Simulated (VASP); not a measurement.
Here is a VASP 6.6.1 calculation.

The input INCAR:

```
SYSTEM = Cr
PREC = Accurate
ENCUT = 520
EDIFF = 1E-7
ISMEAR = -1
SIGMA = 0.1
LREAL = .FALSE.
LASPH = .TRUE.
NELM = 60
ALGO = Normal
ISIF = 2
LWAVE = .FALSE.
LCHARG = .FALSE.
GGA = RE
NBANDS = 58
```

File KPOINTS:

```
regular mesh
0
G
  6 6 6
  0 0 0
```

File POSCAR:

```
Cr
1.0
    4.5646455447      0.0000000000      0.0000000000
    0.0000000000      4.5646455447      0.0000000000
    0.0000000000      0.0000000000      4.5646455447
Cr
8
Direct
    1.0000000000      0.0000000000      0.0000000000
    0.5000000000      0.5000000000      0.5000000000
    0.2500000000      0.0000000000      0.5000000000
    0.7500000000      1.0000000000      0.5000000000
    0.5000000000      0.2500000000      1.0000000000
    0.5000000000      0.7500000000      0.0000000000
    0.0000000000      0.5000000000      0.2500000000
    0.0000000000      0.5000000000      0.7500000000
```

Potentials or basis: VASP PAW PBE potentials, release 64 (Cr_pv).

Launch:

```bash
$ cat potpaw_PBE.64/Cr_pv/POTCAR > POTCAR
$ mpirun -np 1 vasp_std > vasp.out
```

(1) What does it give for the pressure?

(2) What does it give for the band gap on the k mesh?

Answers

(1) -0.3 GPa.

(2) zero (band 48 reaches 10.61 eV, above the bottom of band 49 at 10.21 eV).

Caveat: the PAW data sets were made with another functional, which shifts forces and pressure a little; the run has no spin polarisation.

The revPBE single point behind this (8 atoms in its input) took 94 s of wall time on one MPI rank of AMD EPYC 9R45 (Zen 5). The host was shared with other jobs, which can slow a run.
